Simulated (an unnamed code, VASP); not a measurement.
# Two plane-wave programs on CuI

The input INCAR:

```
ALGO = Normal ; EDIFF = 1E-6
ENCUT = 520 ; GGA = PE
ISIF = 2 ; ISMEAR = -1
ISPIN = 2 ; LASPH = True
LCHARG = True ; LDAU = True
LDAUJ = 0 0 ; LDAUL = 2 -1
LDAUPRINT = 1 ; LDAUTYPE = 2
LDAUU = 6.9 0 ; LELF = True
LMAXMIX = 4 ; LORBIT = 11
LREAL = False ; LVHAR = True
LWAVE = False ; MAGMOM = 0.1 0.1 0 0
NBANDS = 30 ; NELM = 150
PREC = Accurate ; SIGMA = 0.1
```

File KPOINTS:

```
k-points
0
Gamma
  6 6 6
```

Contents of POSCAR:

```
CuI
1.0
    6.0630000000      3.0315000000      3.0315000000
    3.0315000000      6.0630000000      3.0315000000
    3.0315000000      3.0315000000      6.0630000000
Cu I
2 2
Direct
    0.3750000000      0.3750000000      0.3750000000
    0.8750000000      0.8750000000      0.8750000000
    0.0000000000      0.0000000000      0.0000000000
    0.5000000000      0.5000000000      0.5000000000
```

Input for the unnamed code:

```yaml
crystal:
  lattice:
    - [6.063, 3.0315, 3.0315]
    - [3.0315, 6.063, 3.0315]
    - [3.0315, 3.0315, 6.063]
  atoms:
    - { symbol: Cu, position: [0.375, 0.375, 0.375], spin: 0.1 }
    - { symbol: Cu, position: [0.875, 0.875, 0.875], spin: 0.1 }
    - { symbol: I, position: [0.0, 0.0, 0.0] }
    - { symbol: I, position: [0.5, 0.5, 0.5] }
magnetization:
  spin_polarized: true
hamiltonian:
  xc: pbe
  pseudopotentials: { kind: paw }
  hubbard: { sites: [{ species: Cu, l: d, u_eff: 6.9 }] }
basis:
  ecutwfc: 420
kpoints:
  mp_grid: { grid: [6, 6, 6] }
scf:
  occupations: { method: fermi_dirac, width: 0.1 }
  lower_state_search: "off"
output:
  forces: true
  stress: true
```

Change from the starting cell: parallel moments scaled by 0.1, plain SCF.

Alike in both runs: task single point; functional PBE; k mesh 6 × 6 × 6; occupations fermi-dirac, width 0.1 eV; collinear spin; Hubbard terms Cu d U = 6.9 eV.

|  | VASP | unnamed code |
| --- | --- | --- |
| version | VASP 6.6.1 | unnamed code |
| potentials or method | VASP PAW PBE potentials, release 64 (Cu, I), cutoff 520 eV | PAW, plane waves, scalar-relativistic |
| valence electrons in the cell | 36 | 72 |

The unnamed code gave:

```
pressure (GPa)           : 1.5
net moment per atom (μB) : 0.00
```

Task: Which values does VASP return?

Result: Pressure (GPa): 1.2; net moment per atom (μB): 0.00.

The programs project onto different local orbitals, so the same U acts differently, and such runs can settle in different states. VASP's potentials hold 36 valence electrons a cell and the unnamed code's 72, so a difference there can come from the potentials and not from the codes. The unnamed code's warnings: seeded moment not kept.

Spin-orbit coupling is off throughout.
